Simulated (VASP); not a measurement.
# AcP (P6_3/mmc) in VASP: single point with PBEsol

Aim: the single point of AcP with PBEsol.

All numbers are computed with VASP 6.6.1; they aren't measurements. Logs are shortened: lines on timing, memory, paths and dates and some standing lists are left out, and cuts for length are marked.

## 1. The cell of the first run

Symmetry: P6_3/mmc, No. 194, hexagonal system. The conventional cell has a = 4.275 Å, b = 4.275 Å, c = 7.465 Å, α = 90.00°, β = 90.00°, γ = 120.00°. Ac (site symmetry -6m2) has 6 P at 3.09 Å within 4.1 Å. P (site symmetry -3m) has 6 Ac at 3.09 Å and 2 P at 3.73 Å within 4.1 Å.

## 2. Single point, PBEsol

Input file POSCAR:

```
AcP
1.0
    4.2753338692      0.0000000000      0.0000000000
   -2.1376669346      3.7025477404      0.0000000000
    0.0000000000      0.0000000000      7.4652789309
Ac P
2 2
Direct
    0.3333333333      0.6666666667      0.2500000000
    0.6666666667      0.3333333333      0.7500000000
    0.0000000000      0.0000000000      0.0000000000
    0.0000000000      0.0000000000      0.5000000000
```

Input file INCAR.step1:

```
ALGO = Normal ; EDIFF = 1E-6
ENCUT = 520 ; GGA = PS
ISIF = 2 ; ISMEAR = 0
LASPH = True ; LCHARG = True
LMAXMIX = 6 ; LREAL = False
LWAVE = False ; NBANDS = 24
NELM = 100 ; PREC = Accurate
SIGMA = 0.05
```

Input file KPOINTS.step1:

```
k-points
0
Gamma
  8 8 4
```

Input file INCAR.step2:

```
ALGO = Normal ; EDIFF = 1E-6
ENCUT = 520 ; GGA = PS
ICHARG = 11 ; ISIF = 2
ISMEAR = -5 ; LASPH = True
LCHARG = False ; LMAXMIX = 6
LORBIT = 11 ; LREAL = False
LWAVE = False ; NBANDS = 24
NEDOS = 1001 ; NELM = 100
PREC = Accurate ; SIGMA = 0.05
```

Input file KPOINTS.step2:

```
k-points
0
Gamma
  12 12 6
```

Potentials or basis: VASP PAW PBE potentials, release 64 (Ac, P).

Command:

```console
$ cat potpaw_PBE.64/Ac/POTCAR potpaw_PBE.64/P/POTCAR > POTCAR
$ cp INCAR.step1 INCAR
$ cp KPOINTS.step1 KPOINTS
$ mpirun -np 1 vasp_std > vasp.out
$ cp INCAR.step2 INCAR
$ cp KPOINTS.step2 KPOINTS
$ mpirun -np 1 vasp_std > vasp.out
```

OUTCAR:

```text
EDIFF = 1E-6
   ENCUT = 520
   GGA = PS
   ICHARG = 11
   ISIF = 2
   ISMEAR = -5
   LASPH = True
   LORBIT = 11
   LREAL = False
   NELM = 100
   PREC = Accurate

 ion  position               nearest neighbor table
   1  0.333  0.667  0.250-   3 3.09   4 3.09   3 3.09   4 3.09   3 3.09   4 3.09
   2  0.667  0.333  0.750-   3 3.09   4 3.09   3 3.09   4 3.09   3 3.09   4 3.09
   3  0.000  0.000  0.000-   1 3.09   2 3.09   2 3.09   1 3.09   2 3.09   1 3.09
   4  0.000  0.000  0.500-   1 3.09   2 3.09   2 3.09   1 3.09   2 3.09   1 3.09

  LATTYP: Found a hexagonal cell.
 ALAT       =     4.2753338692
 C/A-ratio  =     1.7461277082

  Lattice vectors:

 A1 = (   4.2753338692,   0.0000000000,   0.0000000000)
 A2 = (  -2.1376669346,   3.7025477404,   0.0000000000)
 A3 = (   0.0000000000,   0.0000000000,   7.4652789309)

Analysis of symmetry for initial positions (statically):
=====================================================================
 Subroutine PRICEL returns:
 Original cell was already a primitive cell.

 Routine SETGRP: Setting up the symmetry group for a
 hexagonal supercell.

 Subroutine GETGRP returns: Found 24 space group operations
 (whereof 12 operations were pure point group operations)
 out of a pool of 24 trial point group operations.

The static configuration has the point symmetry D_3d.
 The point group associated with its full space group is D_6h.

Analysis of symmetry for dynamics (positions and initial velocities):
=====================================================================
 Subroutine PRICEL returns:
 Original cell was already a primitive cell.

 Routine SETGRP: Setting up the symmetry group for a
 hexagonal supercell.

 Subroutine GETGRP returns: Found 24 space group operations
 (whereof 12 operations were pure point group operations)
 out of a pool of 24 trial point group operations.

The dynamic configuration has the point symmetry D_3d.
 The point group associated with its full space group is D_6h.

 Subroutine INISYM returns: Found 24 space group operations
 (whereof 12 operations are pure point group operations),
 and found     1 'primitive' translations

----------------------------------------------------------------------------------------

                                     Primitive cell

  volume of cell :     118.1726

  direct lattice vectors                    reciprocal lattice vectors
     4.275333869  0.000000000  0.000000000     0.233899862  0.135042148  0.000000000
    -2.137666935  3.702547740  0.000000000     0.000000000  0.270084296  0.000000000
     0.000000000  0.000000000  7.465278931     0.000000000  0.000000000  0.133953468

  length of vectors
     4.275333869  4.275333869  7.465278931     0.270084296  0.270084296  0.133953468

  position of ions in fractional coordinates (direct lattice)
     0.333333333  0.666666667  0.250000000
     0.666666667  0.333333333  0.750000000
     0.000000000  0.000000000  0.000000000
     0.000000000  0.000000000  0.500000000

  ion indices of the primitive-cell ions
   primitive index   ion index
                 1           1
                 2           2
                 3           3
                 4           4

----------------------------------------------------------------------------------------

 KPOINTS: k-points

Automatic generation of k-mesh.
 Grid dimensions read from file:
 generate k-points for:   12   12    6

 Generating k-lattice:

  Cartesian coordinates                     Fractional coordinates (reciprocal lattice)
     0.019491655  0.011253512  0.000000000     0.083333333 -0.000000000  0.000000000
     0.000000000  0.022507025  0.000000000     0.000000000  0.083333333  0.000000000
     0.000000000  0.000000000  0.022325578     0.000000000  0.000000000  0.166666667

  Length of vectors
     0.022507025  0.022507025  0.022325578

  Shift w.r.t. Gamma in fractional coordinates (k-lattice)
     0.000000000  0.000000000  0.000000000

 TETIRR: Found    879 inequivalent tetrahedra from     5184

 Subroutine IBZKPT returns following result:
 ===========================================

 Found     76 irreducible k-points:

 Following reciprocal coordinates:
            Coordinates               Weight
  0.000000  0.000000  0.000000      1.000000
  0.083333 -0.000000  0.000000      6.000000
  0.166667  0.000000  0.000000      6.000000
  0.250000  0.000000  0.000000      6.000000
  0.333333  0.000000  0.000000      6.000000
  0.416667  0.000000  0.000000      6.000000
[... 16 lines left out ...]
  0.250000  0.000000  0.166667     12.000000
  0.333333  0.000000  0.166667     12.000000
 [... further k-points ...]
   k-points           NKPTS =     76   k-points in BZ     NKDIM =     76   number of bands    NBANDS=     24
   number of dos      NEDOS =   1001   number of ions     NIONS =      4
   total plane-waves  NPLWV =  57344
   dimension x,y,z NGX =    32 NGY =   32 NGZ =   56
   dimension x,y,z NGXF=    64 NGYF=   64 NGZF=  112
   ions per type =               2   2
   NGX,Y,Z   is equivalent  to a cutoff of  12.44, 12.44, 12.47 a.u.
   NGXF,Y,Z  is equivalent  to a cutoff of  24.89, 24.89, 24.94 a.u.
 SYSTEM =  unknown system
   PREC   = accura    normal or accurate (medium, high low for compatibility)
   ISTART =      0    job   : 0-new  1-cont  2-samecut
   ICHARG =     11    charge: 1-file 2-atom 10-const
   ISPIN  =      1    spin polarized calculation?
   LNONCOLLINEAR =      F non collinear calculations
   LSORBIT =      F    spin-orbit coupling
   LASPH  =      T    aspherical Exc in radial PAW
   ENCUT  =  520.0 eV  38.22 Ry    6.18 a.u.   7.95  7.95 13.88*2*pi/ulx,y,z
   NELM   =    100;   NELMIN=  2; NELMDL=  0     # of ELM steps
   EDIFF  = 0.1E-05   stopping-criterion for ELM
   LREAL  =      F    real-space projection
   EDIFFG = 0.1E-04   stopping-criterion for IOM
   NSW    =      0    number of steps for IOM
   IBRION =     -1    ionic relax: 0-MD 1-quasi-New 2-CG
   NFREE  =      0    steps in history (QN), initial steepest desc. (CG)
   ISIF   =      2    stress and relaxation
   ISYM   =      2    0-nonsym 1-usesym 2-fastsym
   POTIM  = 0.5000    time-step for ionic-motion
   TEBEG  =    0.0;   TEEND  =   0.0 temperature during run
   PSTRESS=    0.0 pullay stress
   NELECT =      32.0000    total number of electrons
   NUPDOWN=      -1.0000    fix difference up-down
   EMIN   =  10.00;   EMAX   =-10.00  energy-range for DOS
   EFERMI =   0.00;   METHOD = LEGACY
   ISMEAR =    -5;   SIGMA  =   0.05  broadening in eV -4-tet -1-fermi 0-gaus
   EFERMI_NEDOS =   21; number of points for ismear=-14 and -15
   IALGO  =     38    algorithm
   IMIX   =      4    mixing-type and parameters
     AMIX     =   0.40;   BMIX     =  1.00
     AMIX_MAG =   1.60;   BMIX_MAG =  1.00
  volume/ion in A,a.u.               =      29.54       199.37
  Fermi-wavevector in a.u.,A,eV,Ry     =   1.059138  2.001481 15.262654  1.121773
  Thomas-Fermi vector in A             =   2.194473
   LORBIT       =     11    0 simple, 1 ext, 2 COOP (PROOUT), +10 PAW based schemes
   GGA     = PS    functional components
   LHFCALC =     F    Hartree Fock is set to
   AEXX    =    0.0000 exact exchange contribution
   IVDW    =     0    specifies the selected vdW correction
   LEPSILON=     F    determine dielectric tensor
   LRPA    =     F    only Hartree local field effects (RPA)
 non-spin polarized calculation
 Fermi weights with tetrahedron method with Bloechl corrections
  energy-cutoff  :      520.00
  volume of cell :      118.17
 maximum number of plane-waves:      3210
 NGX is ok and might be reduce to    32

 number of electron      32.0000001 magnetization

 Free energy of the ion-electron system (eV)
  ---------------------------------------------------
  ext. energy  EPLUGINS =         0.00000000
  ---------------------------------------------------
  free energy    TOTEN  =       -26.03252639 eV

  energy without entropy =      -26.03252639  energy(sigma->0) =      -26.03252639

 E-fermi :   6.0486     XC(G=0):  -9.8968

 val. band max:        6.1507926714   @ k =   0.0833  -0.0000   0.0000
 cond. band min:       5.9783029996   @ k =   0.4167   0.0000   0.0000
 fundamental gap:     -0.1724896718
 Fermi energy:         6.0486316310

 k-point     1 :       0.0000    0.0000    0.0000
  band No.  band energies     occupation
      1     -28.5500      2.00000
      2     -28.5258      2.00000
      3      -9.0211      2.00000
      4      -8.1598      2.00000
      5      -8.1598      2.00000
      6      -8.1368      2.00000
[... 16 lines left out ...]
     23       8.4273      0.00000
     24      11.3070      0.00000

 k-point     2 :       0.0833   -0.0000    0.0000
  band No.  band energies     occupation
      1     -28.5478      2.00000
      2     -28.5243      2.00000
      3      -8.9933      2.00000
      4      -8.2207      2.00000
      5      -8.1782      2.00000
      6      -8.1778      2.00000
[... 16 lines left out ...]
     23       9.0272      0.00000
     24      10.8984      0.00000

 k-point     3 :       0.1667    0.0000    0.0000
  band No.  band energies     occupation
      1     -28.5414      2.00000
      2     -28.5202      2.00000
      3      -8.9138      2.00000
      4      -8.4068      2.00000
      5      -8.3122      2.00000
      6      -8.2211      2.00000
[... 16 lines left out ...]
     23       9.9466      0.00000
     24      10.2522      0.00000
[... 514 lines left out ...]
 k-point    23 :       0.2500    0.0000    0.1667
  band No.  band energies     occupation
      1     -28.5314      2.00000
      2     -28.5160      2.00000
      3      -8.7864      2.00000
      4      -8.6370      2.00000
      5      -8.4717      2.00000
      6      -8.2668      2.00000
[... 16 lines left out ...]
     23      10.2110      0.00000
     24      10.4677      0.00000

 k-point    24 :       0.3333    0.0000    0.1667
  band No.  band energies     occupation
      1     -28.5225      2.00000
      2     -28.5106      2.00000
      3      -8.8665      2.00000
      4      -8.7079      2.00000
      5      -8.5534      2.00000
      6      -8.3152      2.00000
[... 16 lines left out ...]
     23      10.5366      0.00000
     24      10.7688      0.00000

 [... further k-points ...]
[... 5 lines left out ...]
  --------------------------------------------------------------------------------------
  -------------------------------------------------------------------------------------
  Total        0.0307388      0.0307388      0.0447252     -0.0000000     -0.0000000      0.0000000
  in kB        0.4167552      0.4167552      0.6063817     -0.0000000     -0.0000000      0.0000000
  external PRESSURE =       0.4799640 kB  Pullay stress =       0.0000000 kB

 VOLUME and BASIS-vectors are now :
 -----------------------------------------------------------------------------
  energy-cutoff  :      520.00
  volume of cell :      118.17
      direct lattice vectors                 reciprocal lattice vectors
     4.275333869  0.000000000  0.000000000     0.233899862  0.135042148  0.000000000
    -2.137666935  3.702547740  0.000000000     0.000000000  0.270084296  0.000000000
     0.000000000  0.000000000  7.465278931     0.000000000  0.000000000  0.133953468

 POSITION                                       TOTAL-FORCE (eV/Angst)
 -----------------------------------------------------------------------------------
     -0.00000      2.46837      1.86632         0.000000      0.000000      0.000000
      2.13767      1.23418      5.59896        -0.000000     -0.000000      0.000000
      0.00000      0.00000      0.00000        -0.000000      0.000000      0.000000
      0.00000      0.00000      3.73264         0.000000      0.000000      0.000000
 -----------------------------------------------------------------------------------
    total drift:                               -0.000000      0.000000     -0.000000

  FREE ENERGIE OF THE ION-ELECTRON SYSTEM (eV)
  ---------------------------------------------------
  free  energy   TOTEN  =       -26.0325263882 eV

  energy  without entropy=      -26.0325263882  energy(sigma->0) =      -26.03252639

 total charge

# of ion       s       p       d       f       tot
--------------------------------------------------
    1        2.065   5.609   0.566   0.098   8.339
    2        2.065   5.609   0.566   0.098   8.339
    3        1.032   1.501   0.000   0.000   2.533
    4        1.032   1.501   0.000   0.000   2.533
--------------------------------------------------
tot          6.194  14.221   1.132   0.197  21.744
```

It took 2.9 min on 1 thread of Intel Xeon Platinum 8259CL at 2.50GHz (Skylake/Cascade Lake), shared host; peak memory 0.37 GiB.

What came out:

```
Valence electrons inside the program's atomic spheres : Ac 8.34; P 2.53
```

Levels at points of the mesh, in eV from the Fermi level:
```csv
k point,band 13,band 14,band 15,band 16,band 17,band 18,band 19,band 20
"(0.00, 0.00, 0.00)",-1.43,-0.99,-0.99,0.23,0.83,1.43,1.69,1.69
"(0.50, 0.00, 0.00)",-1.94,-1.81,-0.48,-0.17,-0.06,2.24,3.13,3.71
"(0.00, 0.00, 0.50)",-1.31,-1.31,-1.31,-1.31,2.28,2.28,2.81,2.81
"(0.50, 0.00, 0.50)",-1.97,-1.97,-1.30,-1.30,1.26,1.26,4.44,4.44
```

Caveat: the PAW data sets were made with another functional, which shifts forces and pressure a little; spin-orbit coupling is left out, which moves the levels of the heavy elements.
